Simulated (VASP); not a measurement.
# NdZrS2 (I-4m2) in VASP: single point with PBE

Aim: the single point of NdZrS2 with PBE.

Program: VASP 6.6.1. These are calculated values, not measurements. Logs are shortened: lines on timing, memory, paths and dates and some standing lists are left out, and cuts for length are marked.

## 1. The cell of the first run

It takes space group I-4m2 (No. 119, tetragonal). The conventional cell has a = 3.643 Å, b = 3.643 Å, c = 13.236 Å, α = 90.00°, β = 90.00°, γ = 90.00°. Within 4.0 Å of Nd (site symmetry -4m2) lie 8 S at 3.01 Å and 4 Nd at 3.64 Å and 4 Zr at 3.78 Å. Within 3.3 Å of Zr (site symmetry -4m2) lie 4 S at 2.53 Å. Within 3.3 Å of S (site symmetry 2mm) lie 2 Zr at 2.53 Å and 4 Nd at 3.01 Å and 1 S at 3.12 Å.

The cell was generated, and may not be a known phase.

## 2. Single point, PBE

INCAR reads:

```
PREC = Accurate
ENCUT = 500
EDIFF = 1E-6
ISMEAR = 0
SIGMA = 0.2
LREAL = F
LASPH = T
NELM = 200
ALGO = Normal
ISIF = 2
LWAVE = F
LCHARG = F
GGA = PE
NBANDS = 26
GGA_COMPAT = F
LMAXMIX = 6
```

KPOINTS reads:

```
Automatic mesh
0
Gamma
  7 7 7
```

POSCAR reads:

```
NdZrS2
1.0
   -1.8212538760      1.8212538760      6.6178072541
    1.8212538760     -1.8212538760      6.6178072541
    1.8212538760      1.8212538760     -6.6178072541
Nd Zr S
1 1 2
Direct
    0.0000000000      0.0000000000      0.0000000000
    0.2500000000      0.7500000000      0.5000000000
    0.3822702433      0.3822702433      0.0000000000
    0.6177297567      0.6177297567      0.0000000000
```

Potentials or basis: VASP PAW PBE potentials, release 64 (Nd_3, Zr_sv, S), 4f in core.

On the command line:

```
$ cat potpaw_PBE.64/Nd_3/POTCAR potpaw_PBE.64/Zr_sv/POTCAR potpaw_PBE.64/S/POTCAR > POTCAR
$ mpirun -np 1 vasp_std > vasp.out
```

OUTCAR:

```text
PREC = Accurate
   ENCUT = 500
   EDIFF = 1E-6
   ISMEAR = 0
   LREAL = F
   LASPH = T
   NELM = 200
   ISIF = 2
   GGA = PE

 ion  position               nearest neighbor table
   1  0.000  0.000  0.000-   4 3.01   3 3.01   4 3.01   3 3.01   4 3.01   3 3.01   3 3.01   4 3.01
                             2 3.78   2 3.78   2 3.78   2 3.78
   2  0.250  0.750  0.500-   3 2.53   4 2.53   3 2.53   4 2.53   1 3.78   1 3.78   1 3.78   1 3.78

   3  0.382  0.382  0.000-   2 2.53   2 2.53   1 3.01   1 3.01   1 3.01   1 3.01
   4  0.618  0.618  0.000-   2 2.53   2 2.53   1 3.01   1 3.01   1 3.01   1 3.01

  LATTYP: Found a body centered tetragonal cell.
 ALAT       =     3.6425077520
 C/A-ratio  =     3.6336544516

  Lattice vectors:

 A1 = (  -1.8212538760,   1.8212538760,   6.6178072541)
 A2 = (   1.8212538760,  -1.8212538760,   6.6178072541)
 A3 = (   1.8212538760,   1.8212538760,  -6.6178072541)

Analysis of symmetry for initial positions (statically):
=====================================================================
 Subroutine PRICEL returns:
 Original cell was already a primitive cell.

 Routine SETGRP: Setting up the symmetry group for a
 body centered tetragonal supercell.

 Subroutine GETGRP returns: Found  8 space group operations
 (whereof  8 operations were pure point group operations)
 out of a pool of 16 trial point group operations.

The static configuration has the point symmetry D_2d.

Analysis of symmetry for dynamics (positions and initial velocities):
=====================================================================
 Subroutine PRICEL returns:
 Original cell was already a primitive cell.

 Routine SETGRP: Setting up the symmetry group for a
 body centered tetragonal supercell.

 Subroutine GETGRP returns: Found  8 space group operations
 (whereof  8 operations were pure point group operations)
 out of a pool of 16 trial point group operations.

The dynamic configuration has the point symmetry D_2d.

 Subroutine INISYM returns: Found  8 space group operations
 (whereof  8 operations are pure point group operations),
 and found     1 'primitive' translations

----------------------------------------------------------------------------------------

                                     Primitive cell

  volume of cell :      87.8042
[... 78 lines left out ...]
   dimension x,y,z NGX =    54 NGY =   54 NGZ =   54
   dimension x,y,z NGXF=   108 NGYF=  108 NGZF=  108
   ions per type =               1   1   2
   NGX,Y,Z   is equivalent  to a cutoff of  12.64, 12.64, 12.64 a.u.
   NGXF,Y,Z  is equivalent  to a cutoff of  25.28, 25.28, 25.28 a.u.
 SYSTEM =  unknown system
   PREC   = accura    normal or accurate (medium, high low for compatibility)
   ISTART =      0    job   : 0-new  1-cont  2-samecut
   ICHARG =      2    charge: 1-file 2-atom 10-const
   ISPIN  =      1    spin polarized calculation?
   LNONCOLLINEAR =      F non collinear calculations
   LSORBIT =      F    spin-orbit coupling
   LASPH  =      T    aspherical Exc in radial PAW
   ENCUT  =  500.0 eV  36.75 Ry    6.06 a.u.  12.95 12.95 12.95*2*pi/ulx,y,z
   NELM   =    200;   NELMIN=  2; NELMDL= -5     # of ELM steps
   EDIFF  = 0.1E-05   stopping-criterion for ELM
   LREAL  =      F    real-space projection
[... 7 lines left out ...]
   TEBEG  =    0.0;   TEEND  =   0.0 temperature during run
   PSTRESS=    0.0 pullay stress
   NELECT =      35.0000    total number of electrons
   NUPDOWN=      -1.0000    fix difference up-down
   EMIN   =  10.00;   EMAX   =-10.00  energy-range for DOS
   EFERMI =   0.00;   METHOD = LEGACY
   ISMEAR =     0;   SIGMA  =   0.20  broadening in eV -4-tet -1-fermi 0-gaus
   EFERMI_NEDOS =   21; number of points for ismear=-14 and -15
   IALGO  =     38    algorithm
   IMIX   =      4    mixing-type and parameters
     AMIX     =   0.40;   BMIX     =  1.00
     AMIX_MAG =   1.60;   BMIX_MAG =  1.00
  volume/ion in A,a.u.               =      21.95       148.13
  Fermi-wavevector in a.u.,A,eV,Ry     =   1.204830  2.276799 19.750430  1.451616
  Thomas-Fermi vector in A             =   2.340544
   LORBIT       =      0    0 simple, 1 ext, 2 COOP (PROOUT), +10 PAW based schemes
   GGA     = PE    functional components
   LHFCALC =     F    Hartree Fock is set to
   AEXX    =    0.0000 exact exchange contribution
   IVDW    =     0    specifies the selected vdW correction
   LEPSILON=     F    determine dielectric tensor
   LRPA    =     F    only Hartree local field effects (RPA)
 non-spin polarized calculation
 Gauss-broadening in eV      SIGMA  =   0.20
  energy-cutoff  :      500.00
  volume of cell :       87.80
 maximum number of plane-waves:      2260
 NGX is ok and might be reduce to    54
   NGX = 25   NGY = 25   NGZ = 25

 number of electron      34.9999999 magnetization

 Free energy of the ion-electron system (eV)
  ---------------------------------------------------
  ext. energy  EPLUGINS =         0.00000000
  ---------------------------------------------------
  free energy    TOTEN  =       -27.34619215 eV

  energy without entropy =      -27.27747720  energy(sigma->0) =      -27.31183467

 E-fermi :   7.0556     XC(G=0): -10.4859

 val. band max:        7.0510159972   @ k =  -0.4286   0.4286   0.0000
 cond. band min:       7.0668032970   @ k =   0.4286   0.1429   0.0000
 fundamental gap:      0.0157872999
 Fermi energy:         7.0555551420

 k-point     1 :       0.0000    0.0000    0.0000
  band No.  band energies     occupation
      1     -42.5226      2.00000
      2     -31.0772      2.00000
      3     -20.6191      2.00000
      4     -20.5468      2.00000
      5     -20.5468      2.00000
      6     -12.3939      2.00000
[... 685 lines left out ...]
     25      11.6740      0.00000
     26      11.8813      0.00000

 [... further k-points ...]
[... 5 lines left out ...]
  --------------------------------------------------------------------------------------
  -------------------------------------------------------------------------------------
  Total        0.0377992      0.0377992      0.0579993      0.0000000     -0.0000000      0.0000000
  in kB        0.6897284      0.6897284      1.0583225      0.0000000     -0.0000000      0.0000000
  external PRESSURE =       0.8125931 kB  Pullay stress =       0.0000000 kB

 VOLUME and BASIS-vectors are now :
 -----------------------------------------------------------------------------
  energy-cutoff  :      500.00
  volume of cell :       87.80
      direct lattice vectors                 reciprocal lattice vectors
    -1.821253876  1.821253876  6.617807254     0.000000000  0.274536135  0.075553727
     1.821253876 -1.821253876  6.617807254     0.274536135  0.000000000  0.075553727
     1.821253876  1.821253876 -6.617807254     0.274536135  0.274536135  0.000000000

 POSITION                                       TOTAL-FORCE (eV/Angst)
 -----------------------------------------------------------------------------------
      0.00000      0.00000      0.00000         0.000000      0.000000      0.000000
      1.82125      0.00000      3.30890         0.000000      0.000000      0.000000
      0.00000      0.00000      5.05958         0.000000      0.000000      0.040280
      0.00000      0.00000      8.17603        -0.000000     -0.000000     -0.040280
 -----------------------------------------------------------------------------------
    total drift:                               -0.000000      0.000000      0.000000

  FREE ENERGIE OF THE ION-ELECTRON SYSTEM (eV)
  ---------------------------------------------------
  free  energy   TOTEN  =       -27.3461921474 eV

  energy  without entropy=      -27.2774771980  energy(sigma->0) =      -27.31183467
```

stdout:

```text
POSCAR found type information on POSCAR NdZrS
 POSCAR found :  3 types and       4 ions
 scaLAPACK will be used
 LDA part: xc-table for (Slater+PW92), standard interpolation
 POSCAR, INCAR and KPOINTS ok, starting setup
 FFT: planning ... GRIDC
 FFT: planning ... GRID_SOFT
 FFT: planning ... GRID
 WAVECAR not read
 entering main loop
```

Run time: 3.3 min. Hardware: 1 thread of AMD EPYC 9R45 (Zen 5), shared host; peak memory 0.4 GiB.

What came out:

```
Free energy            : -27.3462 eV
Pressure               : 0.1 GPa
Largest force          : 0.040 eV/Å
Band gap on the k mesh : zero (an odd number of electrons rules out a gap without spin polarisation)
```

Forces on the atoms (eV/Å):
```
Nd   0.000  0.000  0.000
Zr   0.000  0.000  0.000
S    0.000  0.000  0.040
S    0.000  0.000 -0.040
```

Caveat: spin-orbit coupling is left out, which moves the levels of the heavy elements; the 4f electrons are frozen in the core, so they carry no moment and show no levels; an odd number of electrons without spin polarisation forces a metal; a magnetic or distorted state may lie lower; the run has no spin polarisation.
